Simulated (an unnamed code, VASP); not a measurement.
**One calculation of GaSb, two programs**

```
Ga Sb
1.0
    -1.57458    2.75656    3.06271
     1.57458   -2.75656    3.06271
     1.57458    2.75656   -3.06271
Ga Sb
1 1
Direct
  0.00000 0.00000 0.00000
  0.50000 0.50000 0.00000
```

Change from the starting cell: volume 26.587 Å^3 an atom, stretch along a over the lengths across it, relative to the relaxed cell 0.9230.

Alike in both runs: task single point; functional PBE; k mesh 18 × 18 × 18; occupations gaussian, width 0.15 eV; no spin polarisation.

|  | VASP | unnamed code |
| --- | --- | --- |
| version | VASP 6.6.1 | unnamed code |
| potentials or method | VASP PAW PBE potentials, release 64 (Ga_d, Sb) | scalar-relativistic, plane waves, PAW |
| plane-wave cutoff (eV) | 520 | 420 |
| valence electrons in the cell | 18 | 28 |

```tsv
	VASP	unnamed code	unnamed code less VASP
gap on the k mesh at the Fermi level (eV)	none	none	-
pressure (GPa)	-4.0	-3.9	+0.09
traceless stress, the component that is largest in VASP (GPa)	-2.02	-2.03	-0.010
```

A gap of «none» marks a metal or a gap that the smearing closes. VASP's potentials hold 18 valence electrons a cell and the unnamed code's 28, so a difference there can come from the potentials and not from the codes.

Neither program's run includes spin-orbit coupling.

Time and hardware:

- unnamed code: 15 s of wall time on 2 threads of an Intel Xeon Platinum 8488C (Sapphire Rapids), started by `dft run input.yaml --threads 2 --pin off --max-ram 4096MiB --backend cpu --events-out ev --progress --plain --runs-dir out`.

Each time is that of a single run on a host shared with other jobs, which can slow it. A time includes anything else that the run computed. The unnamed code was a development build. These times show the scale of the cost.
